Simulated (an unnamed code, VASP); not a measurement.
# One calculation of GaP, two programs

Contents of INCAR:

```
SYSTEM = GaP
PREC     = Accurate       ! precision mode
ENCUT    = 520            ! plane-wave cutoff, eV
EDIFF    = 1E-6           ! SCF threshold, eV
ISMEAR   = 0              ! smearing method
SIGMA    = 0.05           ! smearing width, eV
LREAL    = .FALSE.        ! projectors in reciprocal space
LASPH    = .TRUE.         ! aspherical terms in the spheres
NELM     = 60             ! most SCF steps
ALGO     = Normal         ! electronic algorithm
ISIF     = 2              ! what is computed and relaxed
LWAVE    = .FALSE.        ! write WAVECAR
LCHARG   = .FALSE.        ! write CHGCAR
NBANDS   = 26             ! bands
```

The input KPOINTS:

```
Automatic mesh
0
G
  9 9 9
  0 0 0
```

POSCAR

```
GaP
1.0
    1.8802445292      1.0855596851      6.2439647273
   -1.8802445292      1.0855596851      6.2439647273
    0.0000000000     -2.1711193701      6.2439647273
Ga P
2 2
Direct
    0.4359784395      0.4359784395      0.4359784395
    0.5640215605      0.5640215605      0.5640215605
    0.0580350955      0.0580350955      0.0580350955
    0.9419649045      0.9419649045      0.9419649045
```

Input for the unnamed code:

```yaml
crystal:
  lattice:
    - [1.8802445292, 1.0855596851, 6.2439647273]
    - [-1.8802445292, 1.0855596851, 6.2439647273]
    - [0.0, -2.1711193701, 6.2439647273]
  atoms:
    - { symbol: Ga, position: [0.4359784395, 0.4359784395, 0.4359784395] }
    - { symbol: Ga, position: [0.5640215605, 0.5640215605, 0.5640215605] }
    - { symbol: P, position: [0.0580350955, 0.0580350955, 0.0580350955] }
    - { symbol: P, position: [0.9419649045, 0.9419649045, 0.9419649045] }
basis:
  ecutwfc: 420
kpoints:
  mp_grid: { grid: [9, 9, 9] }
hamiltonian:
  xc: lda
  pseudopotentials: { kind: paw, paw: { folder: soft_1 } }
scf:
  occupations: { method: gaussian, width: 0.05 }
output:
  forces: true
  stress: true
  eigenvalues: true
```

Alike in both runs: task single point; functional LDA; k mesh 9 × 9 × 9; occupations gaussian, width 0.05 eV; no spin polarisation.

|  | VASP | unnamed code |
| --- | --- | --- |
| version | VASP 6.6.1 | unnamed code |
| potentials or method | VASP PAW LDA potentials, release 64 (Ga_d, P) | scalar-relativistic, plane waves, PAW |
| plane-wave cutoff (eV) | 520 | 420 |
| valence electrons in the cell | 36 | 36 |

|  | VASP | unnamed code | unnamed code less VASP |
| --- | --- | --- | --- |
| gap on the k mesh at the Fermi level (eV) | 0.71 | 0.71 | -0.007 |
| least direct gap on the mesh (eV) | 1.22 | 1.21 | -0.010 |
| pressure (GPa) | 2.5 | 2.4 | -0.09 |
| traceless stress, the component that is largest in VASP (GPa) | 0.09 | 0.16 | +0.068 |
| rms of the force components (eV/Å) | 0.011 | 0.027 | +0.0158 |

The unnamed code warns that its potentials were made for another functional, while VASP's fit it. LDA's correlation is that of Perdew and Zunger in VASP and of Perdew and Wang (1992) in the unnamed code. Atom by atom the forces differ by 0.018 eV/Å (rms over components).

Time and hardware:

|  | unnamed code | VASP |
| --- | --- | --- |
| wall time | 7.9 s | not given |
| run on | 1 thread | 1 core |
| processor | Intel Xeon Platinum 8259CL (Skylake/Cascade Lake) | AMD EPYC 9R45 (Zen 5) |
| launch command | `dft run input.yaml --threads 1 --pin off --max-ram 2048MiB --backend cpu --events-out ev --progress --plain --runs-dir out` | `mpirun -np 1 vasp_std > vasp.out` |

Each time is that of a single run on a host shared with other jobs, which can slow it. A time includes anything else that the run computed. The unnamed code was a development build.
